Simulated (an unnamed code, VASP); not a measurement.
**One calculation of Al2O3, two programs**

```xyz
5
Lattice="1.5008 0.8665 5.7667 -1.5008 0.8665 5.7667 0.0000 -1.7330 5.7667" Properties=species:S:1:pos:R:3 pbc="T T T"
Al    0.0212   -0.0267   13.9782
Al    0.0226    0.0148    5.3632
O     0.0050   -0.0122   16.7357
O    -0.0075   -0.0406    7.2043
O    -0.0317   -0.0368    3.3613
```

Alike in both runs: task single point; functional PBE; k mesh 3 × 3 × 3; occupations gaussian, width 0.1 eV; no spin polarisation.

|  | VASP | unnamed code |
| --- | --- | --- |
| version | VASP 6.6.1 | unnamed code |
| potentials or method | VASP PAW PBE potentials, release 64 (Al, O), cutoff 600 eV | scalar-relativistic, plane waves, PAW |
| valence electrons in the cell | 24 | 24 |

```csv
,VASP,unnamed code,unnamed code less VASP
gap on the k mesh at the Fermi level (eV),4.24,4.24,+0.003
least direct gap on the mesh (eV),4.24,4.24,+0.003
pressure (GPa),7.6,7.8,+0.29
"traceless stress, the component that is largest in VASP (GPa)",-1.17,-1.20,-0.030
rms of the force components (eV/Å),0.534,0.527,-0.0066
```

Atom by atom the forces differ by 0.007 eV/Å (rms over components). With one functional, cell and mesh, what is left measures potentials, basis and numerics.

The k mesh is coarse, so the values compare programs but aren't converged.

Cost of the runs:

|  | VASP | unnamed code |
| --- | --- | --- |
| wall time | not given | 3.6 s |
| run on | 1 core | 1 thread |
| processor | Intel Xeon Platinum 8375C (Ice Lake) | not recorded |
| launch command | `mpirun -np 1 vasp_std > vasp.out` | `dft run input.yaml --threads 1 --pin off --max-ram 1331MiB --backend cpu --events-out ev --progress --plain --runs-dir out` |

Each time is that of a single run on a shared host, so it is rough. A run may also have computed things that aren't shown. The unnamed code was a development build.
